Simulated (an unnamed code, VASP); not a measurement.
## One calculation of AlN, two programs

The input INCAR:

```
PREC = Accurate ; ENCUT = 520
EDIFF = 1E-6 ; ISMEAR = 0
SIGMA = 0.05 ; LREAL = F
LASPH = T ; NELM = 60
ALGO = Normal ; ISIF = 2
LWAVE = F ; LCHARG = T
GGA = CA ; LELF = T
LVHAR = T ; NBANDS = 16
```

File KPOINTS:

```
regular mesh
0
Gamma
  9 9 6
```

Contents of POSCAR:

```
AlN
1.0
    3.3030490248      0.0000000000      0.0000000000
   -1.6515245124      2.8605243654      0.0000000000
    0.0000000000      0.0000000000      4.1347231278
Al N
2 2
Direct
    0.3333333333      0.6666666667      0.7773448474
    0.6666666667      0.3333333333      0.2773448474
    0.3333333333      0.6666666667      0.1973259047
    0.6666666667      0.3333333333      0.6973259047
```

Input for the unnamed code:

```yaml
crystal:
  lattice:
    - [3.3030490248, 0.0, 0.0]
    - [-1.6515245124, 2.8605243654, 0.0]
    - [0.0, 0.0, 4.1347231278]
  atoms:
    - { symbol: Al, position: [0.3333333333, 0.6666666667, 0.7773448474] }
    - { symbol: Al, position: [0.6666666667, 0.3333333333, 0.2773448474] }
    - { symbol: "N", position: [0.3333333333, 0.6666666667, 0.1973259047] }
    - { symbol: "N", position: [0.6666666667, 0.3333333333, 0.6973259047] }
basis:
  ecutwfc: 520.0
kpoints:
  mp_grid: { grid: [9, 9, 6] }
hamiltonian:
  xc: lda
  pseudopotentials: { kind: paw, paw: { folder: soft_1 } }
scf:
  occupations: { method: gaussian, width: 0.05 }
output:
  forces: true
  stress: true
  eigenvalues: true
```

Change from the starting cell: mode 4 frozen in at -0.216 Å, equal normal strain along x, y and z +0.0083.

Alike in both runs: task single point; functional LDA; k mesh 9 × 9 × 6; occupations gaussian, width 0.05 eV; no spin polarisation.

```csv
,VASP,unnamed code
version,VASP 6.6.1,unnamed code
potentials or method,"VASP PAW LDA potentials, release 64 (Al, N), cutoff 520 eV","scalar-relativistic, plane waves, PAW"
valence electrons in the cell,16,16
```

```tsv
	VASP	unnamed code	unnamed code less VASP
gap on the k mesh at the Fermi level (eV)	3.87	3.87	-0.002
least direct gap on the mesh (eV)	3.87	3.87	-0.002
pressure (GPa)	7.9	7.1	-0.78
traceless stress, the component that is largest in VASP (GPa)	38.13	37.51	-0.615
rms of the force components (eV/Å)	1.658	1.612	-0.0456
```

LDA's correlation is that of Perdew and Zunger in VASP and of Perdew and Wang (1992) in the unnamed code. Atom by atom the forces differ by 0.046 eV/Å (rms over components).

Cost of the runs:

- unnamed code: 1.1 s of wall time on 1 thread of an AMD EPYC 9R45 (Zen 5), started by `dft run input.yaml --threads 1 --pin off --max-ram 2048MiB --backend cpu --events-out ev --progress --plain --runs-dir out`.

Each run was timed once on a shared host, so it is rough. A time includes anything else that the run computed. The unnamed code was a development build.
